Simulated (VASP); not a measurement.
A run of VASP 6.6.1 is set up as follows.

File POSCAR:

```
CoPtO2
1.0
    1.4251220000      2.4598010000     -0.0031300000
   -1.4364120000      2.4663190000     -0.0023070000
    0.0020390000     -1.6486150000      5.9990660000
Pt Co O
1 1 2
Direct
    0.8829160000      0.9763090000      0.9834750000
    0.5164760000      0.6051490000      0.5287060000
    0.0274840000      0.1181740000      0.3363050000
    0.9445070000      0.9421360000      0.6827600000
```

The input INCAR.step1:

```
PREC = Accurate
ENCUT = 520
ISMEAR = 0
SIGMA = 0.0962
LREAL = F
LASPH = T
NELM = 150
LMAXMIX = 4
LDAU = T
LDAUTYPE = 1
LDAUL = -1 2 -1
LDAUU = 0 5.36 0
LDAUJ = 0 0.83 0
NBANDS = 24
GGA = PE
ALGO = Normal
EDIFF = 1E-4
LWAVE = T
LCHARG = F
```

File INCAR.step2:

```
PREC = Accurate
ENCUT = 520
EDIFF = 1E-7
ISMEAR = 0
SIGMA = 0.0962
LREAL = F
LASPH = T
NELM = 150
ALGO = Normal
ISIF = 2
LWAVE = F
LCHARG = F
LMAXMIX = 4
LDAU = T
LDAUTYPE = 1
LDAUL = -1 2 -1
LDAUU = 0 5.36 0
LDAUJ = 0 0.83 0
LDAUPRINT = 1
METAGGA = R2SCAN
LMIXTAU = T
NBANDS = 24
ISTART = 1
```

Contents of KPOINTS:

```
Automatic mesh
0
Gamma
  7 7 3
  0.5 0 0
```

Potentials or basis: VASP PAW PBE potentials, release 64 (Pt, Co, O).

Run with:

```console
$ cat potpaw_PBE.64/Pt/POTCAR potpaw_PBE.64/Co/POTCAR potpaw_PBE.64/O/POTCAR > POTCAR
$ cp INCAR.step1 INCAR
$ mpirun -np 1 vasp_std > vasp.out
$ cp INCAR.step2 INCAR
$ mpirun -np 1 vasp_std > vasp.out
```

What does it give for the pressure?

3.3 GPa.

Estimate the largest force.

4.717 eV/Å.

Eigenvalues of the final occupation matrices:
| site | spin | trace | eigenvalues |
| --- | --- | --- | --- |
| site 2 d | 1 | 3.67 | 0.35 0.38 0.98 0.98 0.98 |
| site 2 d | 2 | 3.67 | 0.35 0.38 0.98 0.98 0.98 |

Caveat: the k points lie up to 0.37 Å⁻¹ apart; the PAW data sets were made with another functional, which shifts forces and pressure a little; spin-orbit coupling is left out, which moves the levels of the heavy elements; an odd number of electrons without spin polarisation forces a metal; a magnetic or distorted state may lie lower; the run has no spin polarisation; U without spin polarisation on a metal has little footing. Spin polarisation is off, so any magnetic state and its effect on volume and gap are missing.

The r2SCAN+U single point behind this (4 atoms in its input) took 8 min on one MPI rank of AMD EPYC 7R43 (Zen 3). The host was shared with other jobs, which can slow a run.
